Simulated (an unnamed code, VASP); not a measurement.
# One calculation of SiO2, two programs

File INCAR:

```
  PREC = Accurate
  ENCUT = 600
  EDIFF = 1E-7
  ISMEAR = -1
  SIGMA = 0.08
  LREAL = F
  LASPH = T
  NELM = 120
  ALGO = Normal
  ISIF = 3
  LWAVE = F
  LCHARG = F
  IBRION = 2
  NSW = 60
  EDIFFG = -0.005
  GGA_COMPAT = F
  NELMIN = 4
```

The input KPOINTS:

```
regular mesh
0
Gamma
  8 8 11
```

File POSCAR:

```
SiO2
1.0
    4.4964431302      0.0000000000      0.0000000000
    0.0000000000      4.4964431302      0.0000000000
    0.0000000000      0.0000000000      2.9676524660
Si O
2 4
Direct
    0.0000000000      0.0000000000      0.0000000000
    0.5000000000      0.5000000000      0.5000000000
    0.3050000000      0.3050000000      0.0000000000
    0.6950000000      0.6950000000      0.0000000000
    0.8050000000      0.1950000000      0.5000000000
    0.1950000000      0.8050000000      0.5000000000
```

Input for the unnamed code:

```yaml
crystal:
  lattice:
    - [4.4964431302, 0.0, 0.0]
    - [0.0, 4.4964431302, 0.0]
    - [0.0, 0.0, 2.967652466]
  atoms:
    - { symbol: Si, position: [0.0, 0.0, 0.0] }
    - { symbol: Si, position: [0.5, 0.5, 0.5] }
    - { symbol: O, position: [0.305, 0.305, 0.0] }
    - { symbol: O, position: [0.695, 0.695, 0.0] }
    - { symbol: O, position: [0.805, 0.195, 0.5] }
    - { symbol: O, position: [0.195, 0.805, 0.5] }
kpoints:
  mp_grid: { grid: [8, 8, 11] }
scf:
  occupations: { method: fermi_dirac, width: 0.08 }
hamiltonian:
  xc: lda
  pseudopotentials: { kind: paw }
output:
  forces: true
  stress: true
relax:
  f_tol: 0.005
  max_steps: 40
  cell: {}
```

Alike in both runs: task relaxation of cell and atoms; functional LDA; k mesh 8 × 8 × 11; occupations fermi-dirac, width 0.08 eV; no spin polarisation.

|  | VASP | unnamed code |
| --- | --- | --- |
| version | VASP 6.6.1 | unnamed code |
| potentials or method | VASP PAW LDA potentials, release 64 (Si, O) | PAW with the unnamed code's default frozen-core files, scalar-relativistic |
| plane-wave cutoff (eV) | 600 | 420 |
| valence electrons in the cell | 32 | 32 |

```tsv
	VASP	unnamed code	unnamed code less VASP
relaxed volume (Å³/atom)	7.67	7.66	-0.012
relaxed length of the cell vector where the two differ most in proportion (Å)	2.666	2.661	-0.0050
```

LDA's correlation is that of Perdew and Zunger in VASP and of Perdew and Wang (1992) in the unnamed code.

Noted on VASP's run: the volume moved by over 15 %.

Time and hardware:

|  | unnamed code | VASP |
| --- | --- | --- |
| wall time | 50 s | not given |
| run on | 2 threads | 1 core |
| processor | Arm Neoverse N1 | AMD EPYC 9R45 (Zen 5) |
| launch command | `dft run input.yaml --threads 2 --pin off --max-ram 5120MiB --backend cpu --events-out ev --progress --plain --runs-dir out` | `mpirun -np 1 vasp_std > vasp.out` |

Each run was timed once on a shared host, so it is rough. The unnamed code's time covers its whole relaxation, of 12 steps. The unnamed code was a development build.
